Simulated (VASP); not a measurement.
Wanted: the native input for a VASP 6.6.1 run.

- Task: single point
- Functional: LDA
- Potentials or basis: VASP PAW LDA potentials, release 64 (Pb_d, Te)
- Cutoff: 400 eV
- k mesh: 12 × 12 × 1
- Occupations: gaussian, width 0.01 eV
- Spin: no spin polarisation
- Dipole correction: yes
- Further INCAR settings: ALGO = Normal; EDIFF = 1e-06; NBANDS = 17; NELMDL = -8

The structure of TePb lies in POSCAR:

```
TePb
1.0
    4.2877691063      0.0000000000      0.0000000000
   -2.1438845531      3.7133169716      0.0000000000
    0.0000000000      0.0000000000     27.1581898913
Pb Te
1 1
Direct
    0.3333333333      0.6666666667      0.2710474224
    0.6666666667      0.3333333333      0.3328219837
```

One way to write it, as run:

INCAR

```
PREC = Accurate ; ENCUT = 400
EDIFF = 1E-6 ; ISMEAR = 0
SIGMA = 0.01 ; LREAL = F
LASPH = T ; NELM = 120
ALGO = Normal ; ISIF = 2
LWAVE = F ; LCHARG = T
LDIPOL = T ; IDIPOL = 3
DIPOL = 0.5 0.5 0.302 ; GGA = CA
LELF = T ; LVHAR = T
LVACPOTAV = T ; NBANDS = 17
GGA_COMPAT = F ; NELMDL = -8
```

KPOINTS

```
Automatic mesh
0
Gamma
  12 12 1
```

Potentials or basis: VASP PAW LDA potentials, release 64 (Pb_d, Te).

The run is started by

```sh
$ cat potpaw_LDA.64/Pb_d/POTCAR potpaw_LDA.64/Te/POTCAR > POTCAR
$ mpirun -np 1 vasp_std > vasp.out
```

Results of the run:

| Quantity | Value |
| --- | --- |
| Largest force | 0.241 eV/Å |
| Band gap on the k mesh | 1.58 eV |

Caveat: spin-orbit coupling is left out, which moves the levels of the heavy elements.

Run time: 2.2 min on 1 thread of Intel Xeon 8481C (shared host), peak memory 0.34 GiB.
